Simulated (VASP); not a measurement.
# BN in VASP: notebook

Runs on BN. Level: LDA. Tasks: single point.

All numbers are computed with VASP 6.6.1; they aren't measurements. Logs are shortened: lines on timing, memory, paths and dates and some standing lists are left out, and cuts for length are marked.

## (1) The cell of the first run

The structure is hexagonal, space group P6_3/mmc (No. 194). The conventional cell has a = 2.501 Å, b = 2.501 Å, c = 6.527 Å, α = 90.00°, β = 90.00°, γ = 120.00°. B (site symmetry -6m2) has 3 N at 1.44 Å within 1.9 Å. N (site symmetry -6m2) has 3 B at 1.44 Å within 1.9 Å.

## (2) Single point, LDA

INCAR

```
PREC     = Accurate       # precision mode
ENCUT    = 600            # plane-wave cutoff, eV
EDIFF    = 1E-6           # SCF threshold, eV
ISMEAR   = 0              # smearing method
SIGMA    = 0.01           # smearing width, eV
LREAL    = F              # projectors in reciprocal space
LASPH    = T              # aspherical terms in the spheres
NELM     = 120            # most SCF steps
ALGO     = Normal         # electronic algorithm
ISIF     = 2              # what is computed and relaxed
LWAVE    = F              # write WAVECAR
LCHARG   = F              # write CHGCAR
NBANDS   = 16             # bands
GGA_COMPAT= F
```

KPOINTS

```
Automatic mesh
0
Gamma
  10 10 4
```

POSCAR

```
BN
1.0
    2.5013854277      0.0000000000      0.0000000000
   -1.2506927139      2.1662633251      0.0000000000
    0.0000000000      0.0000000000      6.5267913685
B N
2 2
Direct
    0.3333333333      0.6666666667      0.2500000000
    0.6666666667      0.3333333333      0.7500000000
    0.3333333333      0.6666666667      0.7500000000
    0.6666666667      0.3333333333      0.2500000000
```

Potentials or basis: VASP PAW LDA potentials, release 64 (B, N).

Launch:

```
cat potpaw_LDA.64/B/POTCAR potpaw_LDA.64/N/POTCAR > POTCAR
mpirun -np 1 vasp_std > vasp.out
```

OUTCAR:

```text
PREC = Accurate
   ENCUT = 600
   EDIFF = 1E-6
   ISMEAR = 0
   LREAL = F
   LASPH = T
   NELM = 120
   ISIF = 2

 ion  position               nearest neighbor table
   1  0.333  0.667  0.250-   4 1.44   4 1.44   4 1.44
   2  0.667  0.333  0.750-   3 1.44   3 1.44   3 1.44
   3  0.333  0.667  0.750-   2 1.44   2 1.44   2 1.44
   4  0.667  0.333  0.250-   1 1.44   1 1.44   1 1.44

  LATTYP: Found a hexagonal cell.
 ALAT       =     2.5013854277
 C/A-ratio  =     2.6092705651

  Lattice vectors:

 A1 = (   2.5013854277,   0.0000000000,   0.0000000000)
 A2 = (  -1.2506927139,   2.1662633251,   0.0000000000)
 A3 = (   0.0000000000,   0.0000000000,   6.5267913685)

Analysis of symmetry for initial positions (statically):
=====================================================================
 Subroutine PRICEL returns:
 Original cell was already a primitive cell.

 Routine SETGRP: Setting up the symmetry group for a
 hexagonal supercell.

 Subroutine GETGRP returns: Found 24 space group operations
 (whereof 12 operations were pure point group operations)
 out of a pool of 24 trial point group operations.

The static configuration has the point symmetry D_3d.
 The point group associated with its full space group is D_6h.

Analysis of symmetry for dynamics (positions and initial velocities):
=====================================================================
 Subroutine PRICEL returns:
 Original cell was already a primitive cell.

 Routine SETGRP: Setting up the symmetry group for a
 hexagonal supercell.

 Subroutine GETGRP returns: Found 24 space group operations
 (whereof 12 operations were pure point group operations)
 out of a pool of 24 trial point group operations.

The dynamic configuration has the point symmetry D_3d.
 The point group associated with its full space group is D_6h.

 Subroutine INISYM returns: Found 24 space group operations
 (whereof 12 operations are pure point group operations),
 and found     1 'primitive' translations

----------------------------------------------------------------------------------------

                                     Primitive cell

  volume of cell :      35.3665

  direct lattice vectors                    reciprocal lattice vectors
     2.501385428  0.000000000  0.000000000     0.399778454  0.230812198  0.000000000
    -1.250692714  2.166263325  0.000000000     0.000000000  0.461624396  0.000000000
     0.000000000  0.000000000  6.526791368     0.000000000  0.000000000  0.153214642

  length of vectors
     2.501385428  2.501385428  6.526791368     0.461624396  0.461624396  0.153214642

  position of ions in fractional coordinates (direct lattice)
     0.333333333  0.666666667  0.250000000
     0.666666667  0.333333333  0.750000000
     0.333333333  0.666666667  0.750000000
     0.666666667  0.333333333  0.250000000

  ion indices of the primitive-cell ions
   primitive index   ion index
                 1           1
                 2           2
                 3           3
                 4           4

----------------------------------------------------------------------------------------

 KPOINTS: Automatic mesh

Automatic generation of k-mesh.
 Grid dimensions read from file:
 generate k-points for:   10   10    4

 Generating k-lattice:

  Cartesian coordinates                     Fractional coordinates (reciprocal lattice)
     0.039977845  0.023081220  0.000000000     0.100000000  0.000000000  0.000000000
     0.000000000  0.046162440  0.000000000     0.000000000  0.100000000  0.000000000
     0.000000000  0.000000000  0.038303660     0.000000000  0.000000000  0.250000000

  Length of vectors
     0.046162440  0.046162440  0.038303660

  Shift w.r.t. Gamma in fractional coordinates (k-lattice)
     0.000000000  0.000000000  0.000000000

 Subroutine IBZKPT returns following result:
 ===========================================

 Found     42 irreducible k-points:

 Following reciprocal coordinates:
            Coordinates               Weight
  0.000000  0.000000  0.000000      1.000000
  0.100000 -0.000000  0.000000      6.000000
  0.200000 -0.000000  0.000000      6.000000
  0.300000  0.000000  0.000000      6.000000
  0.400000 -0.000000  0.000000      6.000000
  0.500000  0.000000  0.000000      3.000000
[... 16 lines left out ...]
  0.300000  0.100000  0.250000     24.000000
  0.400000  0.100000  0.250000     24.000000
 [... further k-points ...]
   k-points           NKPTS =     42   k-points in BZ     NKDIM =     42   number of bands    NBANDS=     16
   number of dos      NEDOS =    301   number of ions     NIONS =      4
   total plane-waves  NPLWV =  21600
   dimension x,y,z NGX =    20 NGY =   20 NGZ =   54
   dimension x,y,z NGXF=    40 NGYF=   40 NGZF=  108
   ions per type =               2   2
   NGX,Y,Z   is equivalent  to a cutoff of  13.29, 13.29, 13.75 a.u.
   NGXF,Y,Z  is equivalent  to a cutoff of  26.58, 26.58, 27.51 a.u.
 SYSTEM =  unknown system
   PREC   = accura    normal or accurate (medium, high low for compatibility)
   ISTART =      0    job   : 0-new  1-cont  2-samecut
   ICHARG =      2    charge: 1-file 2-atom 10-const
   ISPIN  =      1    spin polarized calculation?
   LNONCOLLINEAR =      F non collinear calculations
   LSORBIT =      F    spin-orbit coupling
   LASPH  =      T    aspherical Exc in radial PAW
   ENCUT  =  600.0 eV  44.10 Ry    6.64 a.u.   5.00  5.00 13.04*2*pi/ulx,y,z
   NELM   =    120;   NELMIN=  2; NELMDL= -5     # of ELM steps
   EDIFF  = 0.1E-05   stopping-criterion for ELM
   LREAL  =      F    real-space projection
   EDIFFG = 0.1E-04   stopping-criterion for IOM
   NSW    =      0    number of steps for IOM
   IBRION =     -1    ionic relax: 0-MD 1-quasi-New 2-CG
   NFREE  =      0    steps in history (QN), initial steepest desc. (CG)
   ISIF   =      2    stress and relaxation
   ISYM   =      2    0-nonsym 1-usesym 2-fastsym
   POTIM  = 0.5000    time-step for ionic-motion
   TEBEG  =    0.0;   TEEND  =   0.0 temperature during run
   PSTRESS=    0.0 pullay stress
   NELECT =      16.0000    total number of electrons
   NUPDOWN=      -1.0000    fix difference up-down
   EMIN   =  10.00;   EMAX   =-10.00  energy-range for DOS
   EFERMI =   0.00;   METHOD = LEGACY
   ISMEAR =     0;   SIGMA  =   0.01  broadening in eV -4-tet -1-fermi 0-gaus
   EFERMI_NEDOS =   21; number of points for ismear=-14 and -15
   IALGO  =     38    algorithm
   IMIX   =      4    mixing-type and parameters
     AMIX     =   0.40;   BMIX     =  1.00
     AMIX_MAG =   1.60;   BMIX_MAG =  1.00
  volume/ion in A,a.u.               =       8.84        59.67
  Fermi-wavevector in a.u.,A,eV,Ry     =   1.256756  2.374924 21.489526  1.579436
  Thomas-Fermi vector in A             =   2.390448
   LORBIT       =      0    0 simple, 1 ext, 2 COOP (PROOUT), +10 PAW based schemes
   GGA     = CA    functional components
   LHFCALC =     F    Hartree Fock is set to
   AEXX    =    0.0000 exact exchange contribution
   IVDW    =     0    specifies the selected vdW correction
   LEPSILON=     F    determine dielectric tensor
   LRPA    =     F    only Hartree local field effects (RPA)
 non-spin polarized calculation
 Gauss-broadening in eV      SIGMA  =   0.01
  energy-cutoff  :      600.00
  volume of cell :       35.37
 maximum number of plane-waves:      1198
 NGX is ok and might be reduce to    20

 number of electron      16.0000002 magnetization

 Free energy of the ion-electron system (eV)
  ---------------------------------------------------
  ext. energy  EPLUGINS =         0.00000000
  ---------------------------------------------------
  free energy    TOTEN  =       -38.58094029 eV

  energy without entropy =      -38.58094029  energy(sigma->0) =      -38.58094029

 E-fermi :   2.4207     XC(G=0): -10.6348

 val. band max:        2.3604196614   @ k =   0.3000   0.3000   0.0000
 cond. band min:       6.3589432151   @ k =   0.5000   0.0000   0.0000
 fundamental gap:      3.9985235537
 Fermi energy:         2.4206754445

 k-point     1 :       0.0000    0.0000    0.0000
  band No.  band energies     occupation
      1     -15.3250      2.00000
      2     -14.9673      2.00000
      3      -4.1226      2.00000
      4      -1.7221      2.00000
      5       0.9646      2.00000
      6       0.9646      2.00000
[... 8 lines left out ...]
     15      14.7762      0.00000
     16      15.2065      0.00000

 k-point     2 :       0.1000   -0.0000    0.0000
  band No.  band energies     occupation
      1     -15.1284      2.00000
      2     -14.7787      2.00000
      3      -3.8512      2.00000
      4      -1.4812      2.00000
      5       0.1888      2.00000
      6       0.2300      2.00000
[... 8 lines left out ...]
     15      14.7356      0.00000
     16      15.3974      0.00000

 k-point     3 :       0.2000   -0.0000    0.0000
  band No.  band energies     occupation
      1     -14.5538      2.00000
      2     -14.2285      2.00000
      3      -3.0509      2.00000
      4      -1.6760      2.00000
      5      -1.6161      2.00000
      6      -0.7802      2.00000
[... 8 lines left out ...]
     15      16.8027      0.00000
     16      16.9352      0.00000

 k-point     4 :       0.3000    0.0000    0.0000
  band No.  band energies     occupation
      1     -13.6616      2.00000
      2     -13.3818      2.00000
      3      -3.8652      2.00000
      4      -3.7733      2.00000
      5      -1.7791      2.00000
      6      -1.0752      2.00000
[... 8 lines left out ...]
     15      17.8370      0.00000
     16      19.7267      0.00000
[... 324 lines left out ...]
 k-point    22 :       0.2000    0.1000    0.2500
  band No.  band energies     occupation
      1     -13.9631      2.00000
      2     -13.7516      2.00000
      3      -2.8643      2.00000
      4      -2.8158      2.00000
      5      -1.9920      2.00000
      6      -1.1272      2.00000
[... 8 lines left out ...]
     15      17.3943      0.00000
     16      17.5900      0.00000

 k-point    23 :       0.3000    0.1000    0.2500
  band No.  band energies     occupation
      1     -12.9892      2.00000
      2     -12.8209      2.00000
      3      -4.8349      2.00000
      4      -4.7683      2.00000
      5      -1.9215      2.00000
      6      -1.8652      2.00000
[... 8 lines left out ...]
     15      18.0156      0.00000
     16      19.7322      0.00000

 k-point    24 :       0.4000    0.1000    0.2500
  band No.  band energies     occupation
      1     -12.1126      2.00000
      2     -12.0238      2.00000
      3      -6.2484      2.00000
      4      -6.1855      2.00000
      5      -2.3427      2.00000
      6      -2.2829      2.00000
[... 8 lines left out ...]
     15      17.4015      0.00000
     16      20.5180      0.00000

 [... further k-points ...]

------------------------ aborting loop because EDIFF is reached ----------------------------------------

  FORCE on cell =-STRESS in cart. coord.  units (eV):
  Direction    XX          YY          ZZ          XY          YZ          ZX
  --------------------------------------------------------------------------------------
  -------------------------------------------------------------------------------------
  Total       -1.1011630     -1.1011630     -0.0946165      0.0000000      0.0000000      0.0000000
  in kB      -49.8850726    -49.8850726     -4.2863340      0.0000000      0.0000000      0.0000000
  external PRESSURE =     -34.6854931 kB  Pullay stress =       0.0000000 kB

 VOLUME and BASIS-vectors are now :
 -----------------------------------------------------------------------------
  energy-cutoff  :      600.00
  volume of cell :       35.37
      direct lattice vectors                 reciprocal lattice vectors
     2.501385428  0.000000000  0.000000000     0.399778454  0.230812198  0.000000000
    -1.250692714  2.166263325  0.000000000     0.000000000  0.461624396  0.000000000
     0.000000000  0.000000000  6.526791368     0.000000000  0.000000000  0.153214642

 POSITION                                       TOTAL-FORCE (eV/Angst)
 -----------------------------------------------------------------------------------
     -0.00000      1.44418      1.63170        -0.000000      0.000000      0.000000
      1.25069      0.72209      4.89509         0.000000     -0.000000      0.000000
     -0.00000      1.44418      4.89509        -0.000000     -0.000000      0.000000
      1.25069      0.72209      1.63170        -0.000000      0.000000      0.000000
 -----------------------------------------------------------------------------------
    total drift:                               -0.000000      0.000000      0.000000

  FREE ENERGIE OF THE ION-ELECTRON SYSTEM (eV)
  ---------------------------------------------------
  free  energy   TOTEN  =       -38.5809402873 eV

  energy  without entropy=      -38.5809402873  energy(sigma->0) =      -38.58094029
```

Wall time 24 s (1 thread of Intel Xeon 8481C, shared host); peak memory 0.15 GiB.

Results:

* Free energy: -38.5809 eV
* Pressure: -3.5 GPa
* Band gap on the k mesh: 4.00 eV (least direct gap 4.45 eV)

Stress tensor (GPa, compression positive):
```
-4.99  0.00  0.00
 0.00 -4.99  0.00
 0.00  0.00 -0.43
```

Caveat: the cell stands under tension.

(Part 1 of 2 ends here.)
